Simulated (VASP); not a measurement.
Here is a VASP 6.6.1 calculation.

The input INCAR:

```
SYSTEM = VN2
PREC = Accurate
ENCUT = 520
EDIFF = 1E-6
ISMEAR = 0
SIGMA = 0.1
LREAL = .FALSE.
LASPH = .TRUE.
NELM = 80
ALGO = Normal
ISIF = 2
LWAVE = .FALSE.
LCHARG = .TRUE.
GGA = PE
LELF = .TRUE.
LVHAR = .TRUE.
NBANDS = 32
```

File KPOINTS:

```
regular mesh
0
G
  8 8 8
  0 0 0
```

The input POSCAR:

```
VN2
1.0
   -2.1507500000      2.1507500000      2.4913500000
    2.1507500000     -2.1507500000      2.4913500000
    2.1507500000      2.1507500000     -2.4913500000
V N
2 4
Direct
    0.2500000000      0.2500000000      0.0000000000
    0.7500000000      0.7500000000      0.0000000000
    0.1151000000      0.6151000000      0.7302000000
    0.6151000000      0.8849000000      0.5000000000
    0.8849000000      0.3849000000      0.2698000000
    0.3849000000      0.1151000000      0.5000000000
```

Potentials or basis: VASP PAW PBE potentials, release 64 (V_sv, N).

Run with:

```console
$ cat potpaw_PBE.64/V_sv/POTCAR potpaw_PBE.64/N/POTCAR > POTCAR
$ mpirun -np 1 vasp_std > vasp.out
```

(1) Estimate the pressure.

(2) Estimate the largest force.

(3) Estimate the band gap on the k mesh.

## Answers

(1) -0.3 GPa.

(2) 0.387 eV/Å.

(3) zero (band 23 reaches 11.62 eV, above the bottom of band 24 at 11.29 eV).

Caveat: the run has no spin polarisation.

Time and hardware: the PBE single point behind this (6 atoms in its input) took 46 s (wall time) on one MPI rank of Intel Xeon 6975P-C (Granite Rapids). The host was shared with other jobs, which can slow a run.
